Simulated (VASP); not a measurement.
Runs of VASP 6.6.1 on Ta. The structure is that of space group Im-3m (No. 229), or close to it. The cells are those of the table. 

```csv
cell,k mesh,smearing,gap on the mesh (eV),pressure (GPa)
"a = 2.860 Å, angles 109.5°, 1 atom",8 × 8 × 8,gaussian 0.1 eV,none,-9.9
"a = 2.811 Å, angles 109.5°, 1 atom",8 × 8 × 8,gaussian 0.1 eV,none,(a)
"a = 2.819 Å, angles 109.5°, 1 atom",18 × 18 × 18,fermi-dirac 0.15 eV,none,0.9
"a = 2.817 Å, angles 109.5°, 1 atom",18 × 18 × 18,gaussian 0.1 eV,none,0.9
```

Alike in all rows: level LDA; potentials or basis VASP PAW LDA potentials, release 64 (Ta_pv); no spin polarisation; cutoff (eV) 500.

Problem. Fill in the values left out.

Solution. (a) 1.1.

Caveats: spin-orbit coupling is left out, which moves the levels of the heavy elements; the cell stands under tension (at least some runs).

A k mesh can miss the band edges, and the runs leave out spin-orbit coupling on Ta.

A gap of «none» marks levels without a gap at the run's occupations.

Timing: 4 timed runs behind this (LDA single point) took 4.9 to 31 s of wall time each, on one MPI rank of Intel Xeon 8481C. Launch command: `mpirun -np 1 vasp_std > vasp.out`. The hosts were shared with other jobs.
